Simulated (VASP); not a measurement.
# LiAl72O108 (a cell with a defect) in VASP: a series of runs

LiAl72O108 (a cell with a defect) is run at these levels: PBE; tasks: relaxation of the atoms, single point.

All numbers are computed with VASP 6.6.1; they aren't measurements. Logs are shortened: lines on timing, memory, paths and dates and some standing lists are left out, and cuts for length are marked.

## 1. The cell of the first run

The cell holds a defect, 181 atoms: a = 14.424 Å, b = 14.424 Å, c = 10.361 Å, α = 62.35°, β = 62.35°, γ = 60.00°.

## 2. Relaxation of the atoms, PBE

Input file INCAR:

```
SYSTEM = LiAl72O108
PREC = Accurate
ENCUT = 520
EDIFF = 1E-7
ISMEAR = -1
SIGMA = 0.01
LREAL = Auto
LASPH = .TRUE.
NELM = 100
ALGO = Normal
ISIF = 2
LWAVE = .FALSE.
LCHARG = .FALSE.
GGA = PE
IBRION = 2
NSW = 90
EDIFFG = -0.02
NELECT = 866.0
NCORE = 2
```

Input file KPOINTS:

```
Automatic mesh
0
G
  1 1 1
  0 0 0
```

Input file POSCAR:

```
LiAl72O108
1.0
   -7.2118252900     12.4912478100      0.0000000000
  -14.4236505700      0.0000000000      0.0000000000
   -4.8078835200      2.7758328500      8.7484141900
Al O Li
72 108 1
Direct
    0.1173707600      0.1173707600      0.4718315600
    0.0492959000      0.0492959000      0.2781684400
    0.2840374300      0.2840374300      0.2218315600
    0.2159625700      0.2159625700      0.0281684400
    0.1173707600      0.1173707600      0.9718315600
    0.0492959000      0.0492959000      0.7781684400
[... 173 lines left out ...]
    0.9166666700      0.8146169500      0.8750000000
    0.6605090000      0.3367740000      0.0000000000
```

Potentials or basis: VASP PAW PBE potentials, release 64 (Al, O, Li_sv).

Command:

```bash
cat potpaw_PBE.64/Al/POTCAR potpaw_PBE.64/O/POTCAR potpaw_PBE.64/Li_sv/POTCAR > POTCAR
mpirun -np 8 vasp_gam > vasp.out
```

OUTCAR:

```text
SYSTEM = LiAl72O108
   PREC = Accurate
   ENCUT = 520
   EDIFF = 1E-7
   ISMEAR = -1
   LREAL = Auto
   LASPH = .TRUE.
   NELM = 100
   ISIF = 2
   GGA = PE
   IBRION = 2
   NSW = 90
   EDIFFG = -0.02
   NELECT = 866.0

 ion  position               nearest neighbor table
   1  0.117  0.117  0.472-  74 1.87  77 1.87  78 1.87 154 1.99 105 1.99  79 1.99   6 2.68  24 2.82
                            56 2.82   8 2.82   2 3.25  26 3.25  10 3.25
   2  0.049  0.049  0.278- 101 1.87 150 1.87  74 1.87 148 1.99  99 1.99  73 1.99   5 2.68  67 2.82
                            51 2.82  19 2.82   1 3.25  49 3.25  17 3.25
   3  0.284  0.284  0.222-  75 1.87 109 1.87  88 1.87  78 1.99  86 1.99 113 1.99   8 2.68  26 2.82
                            10 2.82  34 2.82   4 3.25  28 3.25  12 3.25
   4  0.216  0.216  0.028-  75 1.87  76 1.87  73 1.87 119 1.99  92 1.99  84 1.99   7 2.68  13 2.82
                            29 2.82   5 2.82   3 3.25  51 3.25  19 3.25
   5  0.117  0.117  0.972-  80 1.87  83 1.87  84 1.87 148 1.99  99 1.99  73 1.99   2 2.68  20 2.82
                            52 2.82   4 2.82   6 3.25  30 3.25  14 3.25
   6  0.049  0.049  0.778- 107 1.87 156 1.87  80 1.87 154 1.99 105 1.99  79 1.99   1 2.68  71 2.82
                            55 2.82  23 2.82   5 3.25  53 3.25  21 3.25
   7  0.284  0.284  0.722-  81 1.87 115 1.87  94 1.87  84 1.99  92 1.99 119 1.99   4 2.68  30 2.82
                            14 2.82  38 2.82   8 3.25  32 3.25  16 3.25
   8  0.216  0.216  0.528-  81 1.87  82 1.87  79 1.87 113 1.99  86 1.99  78 1.99   3 2.68   9 2.82
                            25 2.82   1 2.82   7 3.25  55 3.25  23 3.25
   9  0.117  0.451  0.472-  89 1.87  86 1.87  90 1.87 166 1.99  91 1.99  81 1.99  14 2.68  64 2.82
[... 223 lines left out ...]
 169  0.750  0.852  0.125-  43 1.87  68 1.87  66 1.99  69 1.99
 170  0.815  0.685  0.375-  65 1.87  66 1.87  59 1.99  64 1.99
[... 8 lines left out ...]
 179  0.685  0.917  0.875-  54 1.87  69 1.87  44 1.99  47 1.99
 180  0.917  0.815  0.875-  22 1.87  69 1.87  71 1.99  68 1.99
 181  0.661  0.337  0.000-  27 1.94  62 1.94 111 1.94 132 1.94 155 2.00 124 2.00 145 2.05 164 2.05
                            37 2.71  36 2.74  28 2.75  61 2.82  53 2.83  52 2.86

  LATTYP: Found a base centered monoclinic cell.
 ALAT       =    22.3331637557
 B/A-ratio  =     0.6458400040
 C/A-ratio  =     0.4639406111
 COS(beta)  =    -0.3285095199

  Lattice vectors:

 A1 = (  -2.4039417700,   9.7154149600,  -8.7484141900)
 A2 = (  -9.6157670500,  -2.7758328500,  -8.7484141900)
 A3 = (  -4.8078835200,   2.7758328500,   8.7484141900)

Analysis of symmetry for initial positions (statically):
=====================================================================
 Subroutine PRICEL returns:
 Original cell was already a primitive cell.

 Routine SETGRP: Setting up the symmetry group for a
[... 179 lines left out ...]
   GGA     = PE    functional components
   LHFCALC =     F    Hartree Fock is set to
   AEXX    =    0.0000 exact exchange contribution
   IVDW    =     0    specifies the selected vdW correction
   LEPSILON=     F    determine dielectric tensor
   LRPA    =     F    only Hartree local field effects (RPA)
 conjugate gradient relaxation of ions
 non-spin polarized calculation
  energy-cutoff  :      520.00
  volume of cell :     1576.20
 maximum number of plane-waves:     21216
 NGX is ok and might be reduce to   100

--------------------------------------- Ionic step        1  -------------------------------------------

 number of electron     866.0000181 magnetization

 Free energy of the ion-electron system (eV)
  ---------------------------------------------------
  ext. energy  EPLUGINS =         0.00000000
  ---------------------------------------------------
  free energy    TOTEN  =     -1355.50868181 eV

  energy without entropy =    -1355.50868181  energy(sigma->0) =    -1355.50868181

------------------------ aborting loop because EDIFF is reached ----------------------------------------

  FORCE on cell =-STRESS in cart. coord.  units (eV):
  Direction    XX          YY          ZZ          XY          YZ          ZX
  --------------------------------------------------------------------------------------
  -------------------------------------------------------------------------------------
  Total      -10.9778696    -10.2931664      2.5107919      0.5334924     -0.0983836      0.2016812
  in kB      -11.1588206    -10.4628313      2.5521779      0.5422861     -0.1000053      0.2050056
  external PRESSURE =      -6.3564913 kB  Pullay stress =       0.0000000 kB
[... 626 lines left out ...]
  FREE ENERGIE OF THE ION-ELECTRON SYSTEM (eV)
  ---------------------------------------------------
  free  energy   TOTEN  =     -1356.8260936681 eV

  energy  without entropy=    -1356.8260936681  energy(sigma->0) =    -1356.82609367

[... ionic steps 4 to 15 ...]

--------------------------------------- Ionic step       16  -------------------------------------------

 number of electron     866.0000147 magnetization

------------------------ aborting loop because EDIFF is reached ----------------------------------------
[... 425 lines left out ...]
--------------------------------------- Ionic step       18  -------------------------------------------

 number of electron     866.0000147 magnetization

 Free energy of the ion-electron system (eV)
  ---------------------------------------------------
  ext. energy  EPLUGINS =         0.00000000
  ---------------------------------------------------
  free energy    TOTEN  =     -1357.16514708 eV

  energy without entropy =    -1357.16514708  energy(sigma->0) =    -1357.16514708

 E-fermi :   6.2057     XC(G=0): -11.5494

 val. band max:        5.8513485065   @ k =   0.0000   0.0000   0.0000
 cond. band min:      11.6904848925   @ k =   0.0000   0.0000   0.0000
 fundamental gap:      5.8391363860
 Fermi energy:         6.2057281448

 k-point     1 :       0.0000    0.0000    0.0000
  band No.  band energies     occupation
      1     -37.0894      2.00000
      2     -13.1897      2.00000
      3     -12.6899      2.00000
      4     -12.6815      2.00000
      5     -12.6521      2.00000
      6     -12.6291      2.00000
[... 437 lines left out ...]
    444      14.2339      0.00000
    445      14.6384      0.00000
 [bands above 445 left out]

------------------------ aborting loop because EDIFF is reached ----------------------------------------

  FORCE on cell =-STRESS in cart. coord.  units (eV):
  Direction    XX          YY          ZZ          XY          YZ          ZX
  --------------------------------------------------------------------------------------
  -------------------------------------------------------------------------------------
  Total       -9.7683993     -9.1166732     -0.8252334      0.5545607     -0.1498964      0.2733941
  in kB       -9.9294143     -9.2669457     -0.8388360      0.5637016     -0.1523672      0.2779005
  external PRESSURE =      -6.6783987 kB  Pullay stress =       0.0000000 kB
[... 196 lines left out ...]
  FREE ENERGIE OF THE ION-ELECTRON SYSTEM (eV)
  ---------------------------------------------------
  free  energy   TOTEN  =     -1357.1651470831 eV

  energy  without entropy=    -1357.1651470831  energy(sigma->0) =    -1357.16514708

 reached required accuracy - stopping structural energy minimisation
```

CONTCAR:

```text
LiAl72O108
   1.00000000000000
    -7.2118252900000002   12.4912478100000008    0.0000000000000000
   -14.4236505699999995    0.0000000000000000    0.0000000000000000
    -4.8078835199999999    2.7758328500000000    8.7484141900000001
  Al              O               Li
    72   108     1
Direct
     0.1177032244679336    0.1171558049965666    0.4715069728514857
     0.0494574721821063    0.0489498025954885    0.2786149191403874
     0.2839040611554390    0.2837941365678698    0.2222691935278858
     0.2157963096083756    0.2157017509898993    0.0288422875052850
     0.1174710830459184    0.1171771499309708    0.9718542745338508
     0.0494868464801666    0.0491034969785177    0.7781498846464042
[... 173 lines left out ...]
     0.9166355507809485    0.8147603221353942    0.8749316046837272
     0.6666635424895043    0.3333266805887896    0.0000042703354517

  0.00000000E+00  0.00000000E+00  0.00000000E+00
  0.00000000E+00  0.00000000E+00  0.00000000E+00
  0.00000000E+00  0.00000000E+00  0.00000000E+00
  0.00000000E+00  0.00000000E+00  0.00000000E+00
  0.00000000E+00  0.00000000E+00  0.00000000E+00
  0.00000000E+00  0.00000000E+00  0.00000000E+00
[... 173 lines left out ...]
  0.00000000E+00  0.00000000E+00  0.00000000E+00
  0.00000000E+00  0.00000000E+00  0.00000000E+00
```

Run time: 49 min. Hardware: 8 MPI ranks of Intel Xeon Platinum 8488C (Sapphire Rapids), shared host; peak memory 0.42 GiB.

Results:

```
Free energy                  : -1357.1651 eV
Energy gained by relaxing    : 9.2 meV/atom
Ionic steps                  : 18
Largest force after relaxing : 0.016 eV/Å
```

The path:
| step | energy change (eV) | largest force (eV/Å) | pressure (GPa) |
| --- | --- | --- | --- |
| 1 | 0.0000 | 5.6278 | -0.64 |
| 2 | 0.0583 | 4.3081 | -0.25 |
| 3 | -1.3174 | 0.8461 | -0.63 |
| 4 | -1.5185 | 0.6324 | -0.65 |
| 5 | -1.5185 | 0.6324 | -0.65 |
| 6 | -1.5918 | 0.2295 | -0.66 |
| 7 | -1.5945 | 0.2599 | -0.66 |
| 8 | -1.6296 | 0.1324 | -0.66 |
| 9 | -1.6299 | 0.1359 | -0.66 |
| 10 | -1.6442 | 0.0652 | -0.66 |
| 11 | -1.6442 | 0.0684 | -0.66 |
| 12 | -1.6503 | 0.0461 | -0.66 |
| 13 | -1.6505 | 0.0518 | -0.66 |
| 14 | -1.6539 | 0.0317 | -0.67 |
| 15 | -1.6540 | 0.0443 | -0.67 |
| 16 | -1.6556 | 0.0236 | -0.67 |
| 17 | -1.6556 | 0.0254 | -0.67 |
| 18 | -1.6565 | 0.0157 | -0.67 |

Caveat: the k points lie up to 0.72 Å⁻¹ apart; the cell carries a net charge on a neutralising background, which shifts energy and pressure; the cell is charged against a uniform background, so pressure and absolute levels hang on convention; the cutoff is under 1.25 times the usual one of these potentials, so pressure, stress and relaxed cells hold a basis-set (Pulay) error.

## 3. Single point, PBE

Input file INCAR:

```
SYSTEM = LiAl72O108
  PREC = Accurate
  ENCUT = 520
  EDIFF = 1E-6
  ISMEAR = -1
  SIGMA = 0.01
  LREAL = Auto
  LASPH = .TRUE.
  NELM = 80
  ALGO = Normal
  ISIF = 2
  LWAVE = .FALSE.
  LCHARG = .FALSE.
  GGA = PE
  NBANDS = 530
  NELECT = 866.0
  LUSENCCL = .FALSE.
```

KPOINTS is that of step 2.

Input file POSCAR:

```
LiAl72O108
1.0
   -7.2118252900     12.4912478100      0.0000000000
  -14.4236505700      0.0000000000      0.0000000000
   -4.8078835200      2.7758328500      8.7484141900
Al O Li
72 108 1
Direct
    0.1174777019      0.1173138613      0.4716685545
    0.0492886408      0.0491319978      0.2786655023
    0.2837422146      0.2838095133      0.2226725466
    0.2156792626      0.2157409734      0.0290696459
    0.1173088813      0.1172239027      0.9720703942
    0.0493693167      0.0491709707      0.7782023524
[... 173 lines left out ...]
    0.9164756965      0.8149307281      0.8749144952
    0.6664876368      0.3334101043      0.0001392413
```

Potentials or basis: VASP PAW PBE potentials, release 64 (Al, O, Li_sv).

Command:

```bash
cat potpaw_PBE.64/Al/POTCAR potpaw_PBE.64/O/POTCAR potpaw_PBE.64/Li_sv/POTCAR > POTCAR
mpirun -np 1 vasp_gam > vasp.out
```

Run time: 3.4 min. Hardware: 1 × NVIDIA H100 80GB with 1 thread of AMD EPYC 7R13 (Zen 3), shared host; peak memory 2.2 GiB.

Results (log left out):

- Free energy: -1357.1657 eV
- Largest force: 0.020 eV/Å

Levels at points of the mesh, in eV from the Fermi level:
```tsv
k point	band 431	band 432	band 433	band 434	band 435	band 436
(0.00, 0.00, 0.00)	-0.44	-0.44	-0.40	5.44	7.37	7.38
```

Caveat: the k points lie up to 0.72 Å⁻¹ apart; the cell carries a net charge on a neutralising background, which shifts energy and pressure; the cell is charged against a uniform background, so pressure and absolute levels hang on convention; the cutoff is under 1.25 times the usual one of these potentials, so pressure, stress and relaxed cells hold a basis-set (Pulay) error.

## 4. Single point, PBE

Input file INCAR:

```
PREC = Accurate
ENCUT = 520
EDIFF = 1E-6
ISMEAR = -1
SIGMA = 0.01
LREAL = Auto
LASPH = True
NELM = 100
ALGO = Normal
ISIF = 2
LWAVE = False
LCHARG = False
GGA = PE
NELECT = 866.0
NBANDS = 530
LUSENCCL = False
```

Input file KPOINTS:

```
Automatic mesh
0
Gamma
  1 1 1
```

Input file POSCAR:

```
LiAl72O108
1.0
   -7.2118252900     12.4912478100      0.0000000000
  -14.4236505700      0.0000000000      0.0000000000
   -4.8078835200      2.7758328500      8.7484141900
Al O Li
72 108 1
Direct
    0.1172001408      0.1172657677      0.4720543564
    0.0491808471      0.0493607595      0.2783709131
    0.2829735785      0.2829833844      0.2244210359
    0.2155625914      0.2157157807      0.0292817909
    0.1172466212      0.1173174173      0.9720415147
    0.0491502155      0.0492036030      0.7785842987
[... 173 lines left out ...]
    0.9169319248      0.8148896089      0.8746272923
    0.5000087833      0.5000295854     -0.2499174449
```

Potentials or basis: VASP PAW PBE potentials, release 64 (Al, O, Li_sv).

Command:

```bash
cat potpaw_PBE.64/Al/POTCAR potpaw_PBE.64/O/POTCAR potpaw_PBE.64/Li_sv/POTCAR > POTCAR
mpirun -np 1 vasp_gam > vasp.out
```

OUTCAR:

```text
PREC = Accurate
   ENCUT = 520
   EDIFF = 1E-6
   ISMEAR = -1
   LREAL = Auto
   LASPH = True
   NELM = 100
   ISIF = 2
   GGA = PE
   NELECT = 866.0

 ion  position               nearest neighbor table
   1  0.117  0.117  0.472-  74 1.87  78 1.87  77 1.88 154 1.99  79 1.99 105 1.99   6 2.68  56 2.81
                            24 2.82   8 2.82   2 3.25  10 3.25  26 3.25
   2  0.049  0.049  0.278- 101 1.87  74 1.87 150 1.88  73 1.99 148 1.99  99 1.99   5 2.68  51 2.82
                            19 2.82  67 2.82  17 3.25  49 3.25   1 3.25
   3  0.283  0.283  0.224-  75 1.87 109 1.88  88 1.88  78 1.97  86 1.98 113 2.00   8 2.68  26 2.81
                            10 2.81  34 2.85   4 3.25  12 3.27  28 3.27
   4  0.216  0.216  0.029-  73 1.87  76 1.87  75 1.87  84 1.99  92 1.99 119 1.99   7 2.68  13 2.82
                             5 2.82  29 2.82  51 3.24  19 3.24   3 3.25
   5  0.117  0.117  0.972-  80 1.87  84 1.87  83 1.88 148 1.99  99 1.99  73 1.99   2 2.68  52 2.82
                            20 2.82   4 2.82  30 3.25  14 3.25   6 3.25
   6  0.049  0.049  0.779- 107 1.87  80 1.87 156 1.88  79 1.99 154 1.99 105 2.00   1 2.68  55 2.82
[... 473 lines left out ...]
      1     -37.0781      2.00000
      2     -13.1900      2.00000
      3     -12.6907      2.00000
      4     -12.6816      2.00000
      5     -12.6524      2.00000
      6     -12.6293      2.00000
[... 437 lines left out ...]
    444      14.2336      0.00000
    445      14.6406      0.00000
 [bands above 445 left out]

------------------------ aborting loop because EDIFF is reached ----------------------------------------

  FORCE on cell =-STRESS in cart. coord.  units (eV):
  Direction    XX          YY          ZZ          XY          YZ          ZX
  --------------------------------------------------------------------------------------
  -------------------------------------------------------------------------------------
  Total       -9.8117131     -9.1665684     -0.5998442      0.5312491     -0.1707455      0.2782629
  in kB       -9.9734420     -9.3176633     -0.6097316      0.5400058     -0.1735600      0.2828496
  external PRESSURE =      -6.6336123 kB  Pullay stress =       0.0000000 kB

 VOLUME and BASIS-vectors are now :
 -----------------------------------------------------------------------------
  energy-cutoff  :      520.00
  volume of cell :     1576.20
      direct lattice vectors                 reciprocal lattice vectors
    -7.211825290 12.491247810  0.000000000     0.000000000  0.080056053 -0.025401429
   -14.423650570  0.000000000  0.000000000    -0.069330576 -0.040028027 -0.025401429
    -4.807883520  2.775832850  8.748414190     0.000000000  0.000000000  0.114306431

 POSITION                                       TOTAL-FORCE (eV/Angst)
 -----------------------------------------------------------------------------------
     -4.80621      2.77432      4.12973         0.000057     -0.000979     -0.007511
     -2.40502      1.38704      2.43530        -0.000862      0.000937      0.008146
     -7.20140      4.15765      1.96333        -0.004703      0.002497     -0.010731
     -4.80679      2.77393      0.25617        -0.001905      0.003903      0.003938
     -7.21117      4.16278      8.50382         0.001068      0.000343     -0.009345
     -4.80750      2.77517      6.81138         0.000696      0.001404      0.007547
[... 173 lines left out ...]
    -22.57154     13.88144      7.65160         0.001239     -0.002010      0.000339
    -14.42454      8.32784      6.56203         0.001228     -0.001637     -0.003430
 -----------------------------------------------------------------------------------
    total drift:                               -0.001404      0.003642      0.001592

  FREE ENERGIE OF THE ION-ELECTRON SYSTEM (eV)
  ---------------------------------------------------
  free  energy   TOTEN  =     -1357.1656426644 eV

  energy  without entropy=    -1357.1656426644  energy(sigma->0) =    -1357.16564266
```

OSZICAR:

```text
N       E                     dE             d eps       ncg     rms          rms(c)
DAV:   1     0.908557618248E+04    0.90856E+04   -0.51164E+05  1068   0.166E+03
DAV:   2    -0.545180826313E+03   -0.96308E+04   -0.92460E+04  1438   0.402E+02
DAV:   3    -0.147882326030E+04   -0.93364E+03   -0.92780E+03  1240   0.133E+02
DAV:   4    -0.149935075846E+04   -0.20527E+02   -0.20462E+02  1280   0.208E+01
DAV:   5    -0.149989787113E+04   -0.54711E+00   -0.54647E+00  1624   0.287E+00    0.736E+01
DAV:   6    -0.135621680215E+04    0.14368E+03   -0.65545E+02  1184   0.335E+01    0.253E+01
DAV:   7    -0.135677331311E+04   -0.55651E+00   -0.12829E+01  1272   0.485E+00    0.140E+01
DAV:   8    -0.135699623453E+04   -0.22292E+00   -0.10626E+00  1232   0.213E+00    0.428E+00
DAV:   9    -0.135715229074E+04   -0.15606E+00   -0.36429E-01  1256   0.111E+00    0.104E+00
DAV:  10    -0.135716645859E+04   -0.14168E-01   -0.32303E-02  1264   0.296E-01    0.357E-01
DAV:  11    -0.135716535190E+04    0.11067E-02   -0.76288E-03  1256   0.152E-01    0.172E-01
DAV:  12    -0.135716564688E+04   -0.29498E-03   -0.18185E-03  1320   0.733E-02    0.635E-02
DAV:  13    -0.135716563560E+04    0.11279E-04   -0.32106E-04  1264   0.351E-02    0.354E-02
DAV:  14    -0.135716564289E+04   -0.72884E-05   -0.12843E-04  1272   0.189E-02    0.142E-02
DAV:  15    -0.135716564494E+04   -0.20566E-05   -0.17923E-05  1408   0.869E-03    0.113E-02
DAV:  16    -0.135716564295E+04    0.19914E-05   -0.11652E-05  1232   0.704E-03    0.487E-03
DAV:  17    -0.135716564266E+04    0.28693E-06   -0.28618E-06   944   0.296E-03
   1 F= -.13571656E+04 E0= -.13571656E+04  d E =0.000000E+00
```

stdout:

```text
Offloading initialized ...    1 GPUs detected
 POSCAR found type information on POSCAR AlO Li
 POSCAR found :  3 types and     181 ions
 scaLAPACK will be used selectively (only on CPU)
 LDA part: xc-table for (Slater+PW92), standard interpolation
 POSCAR, INCAR and KPOINTS ok, starting setup
 FFT: planning ... GRIDC
 FFT: planning ... GRID_SOFT
 FFT: planning ... GRID
 WAVECAR not read
 entering main loop
 the old and the new charge density differ
 old charge density:   867.00000 new  866.00002
    0.736E+01
```

Wall time 4.3 min (1 × NVIDIA H100 80GB with 1 thread of AMD EPYC 7R13 (Zen 3), shared host); peak memory 2.2 GiB.

Results:

* Free energy: -1357.1656 eV
* Largest force: 0.026 eV/Å

Levels at points of the mesh, in eV from the Fermi level:
```tsv
k point	band 430	band 431	band 432	band 433	band 434	band 435	band 436	band 437
(0.00, 0.00, 0.00)	-0.55	-0.44	-0.44	-0.39	5.45	7.37	7.38	7.39
```

Caveat: the k points lie up to 0.72 Å⁻¹ apart; the cell carries a net charge on a neutralising background, which shifts energy and pressure; the cell is charged against a uniform background, so pressure and absolute levels hang on convention; the cutoff is under 1.25 times the usual one of these potentials, so pressure, stress and relaxed cells hold a basis-set (Pulay) error.
